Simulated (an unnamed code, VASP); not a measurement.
## In2Sb in VASP and in the unnamed code

```
In Sb
1.0
     5.25300    0.00000    0.00000
    -2.62650    4.54923    0.00000
     0.00000    0.00000    6.44732
In Sb
4 2
Cartesian
  2.6265 1.5164 1.6118
  0.0000 3.0328 4.8355
  0.0000 0.0000 3.2237
  0.0000 0.0000 0.0000
  2.6265 1.5164 4.8355
  0.0000 3.0328 1.6118
```

Change from the starting cell: strain -0.030 along x and y, +0.000 along z, atoms carried along.

Alike in both runs: task single point; functional r2SCAN; k mesh 12 × 12 × 8; occupations gaussian, width 0.15 eV; no spin polarisation.

|  | VASP | unnamed code |
| --- | --- | --- |
| version | VASP 6.6.1 | unnamed code |
| potentials or method | VASP PAW PBE potentials, release 64 (In_d, Sb) | scalar-relativistic, plane waves, PAW |
| plane-wave cutoff (eV) | 550 | 500 |
| valence electrons in the cell | 62 | 82 |

VASP gave:

```
gap on the k mesh at the Fermi level (eV)                     : none
pressure (GPa)                                                : 3.3
traceless stress, the component that is largest in VASP (GPa) : -1.69
```

Q: What did the unnamed code give for the same quantities?

A: gap on the k mesh at the Fermi level (eV): none; pressure (GPa): 3.2; traceless stress, the component that is largest in VASP (GPa): -1.68.

VASP's potentials were made for PBE, not for r2SCAN. A gap of «none» marks a metal or a gap that the smearing closes. The functional is the same, so the differences come from potentials, cutoffs and numerics. VASP's potentials hold 62 valence electrons a cell and the unnamed code's 82, so a difference there can come from the potentials and not from the codes.

Neither program's run includes spin-orbit coupling.

How long it took:

|  | VASP | unnamed code |
| --- | --- | --- |
| wall time | not given | 30 s |
| run on | 1 core | 2 threads |
| processor | virtual AMD Turin | AMD EPYC 7R43 (Zen 3) |
| launch command | `mpirun -np 1 vasp_std > vasp.out` | `dft run input.yaml --threads 2 --pin off --max-ram 5120MiB --backend cpu --events-out ev --progress --plain --runs-dir out` |

Each time is that of a single run on a shared host, so it is rough. A run may also have computed things that aren't shown. The unnamed code was a development build. These times show the scale of the cost.
